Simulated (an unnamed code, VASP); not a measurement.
**Two plane-wave programs on H3Pt2**

```
CELL_PARAMETERS angstrom
5.06100 0.00000 0.00000
0.00000 5.06100 0.00000
0.00000 0.00000 5.06100
ATOMIC_POSITIONS crystal
H 0.42144 0.00000 0.00000
H 0.57856 0.00000 0.00000
H 0.00000 0.42144 0.00000
H 0.00000 0.57856 0.00000
H 0.00000 0.00000 0.42144
H 0.00000 0.00000 0.57856
Pt 0.00000 0.50000 0.50000
Pt 0.50000 0.00000 0.50000
Pt 0.50000 0.50000 0.00000
Pt 0.50000 0.50000 0.50000
```

Alike in both runs: functional PBE; k mesh 4 × 4 × 4; occupations gaussian, width 0.1 eV; no spin polarisation.

The unnamed code relaxed the structure, and its values are those at the end. VASP's run is a single point on that final structure, the one shown.

|  | VASP | unnamed code |
| --- | --- | --- |
| version | VASP 6.6.1 | unnamed code |
| potentials or method | VASP PAW PBE potentials, release 64 (H, Pt) | scalar-relativistic, plane waves, PAW |
| plane-wave cutoff (eV) | 500 | 420 |
| valence electrons in the cell | 46 | 78 |

|  | VASP | unnamed code | unnamed code less VASP |
| --- | --- | --- | --- |
| gap on the k mesh at the Fermi level (eV) | none | none | - |
| pressure (GPa) | -0.3 | 0.1 | +0.32 |
| rms of the force components (eV/Å) | 0.003 | 0.000 | -0.0029 |

A gap of «none» marks a metal or a gap that the smearing closes. VASP's potentials hold 46 valence electrons a cell and the unnamed code's 78, so a difference there can come from the potentials and not from the codes.

Neither program's run includes spin-orbit coupling.

Cost of the runs:

- unnamed code: 61 s of wall time on 1 thread of an Arm Neoverse N1, started by `dft run input.yaml --threads 1 --pin off --max-ram 2560MiB --backend cpu --events-out ev --progress --plain --runs-dir out`.

Each time is that of a single run on a shared host, so it is rough. The unnamed code's time covers its whole relaxation, of 10 steps. The unnamed code was a development build. These times show the scale of the cost.
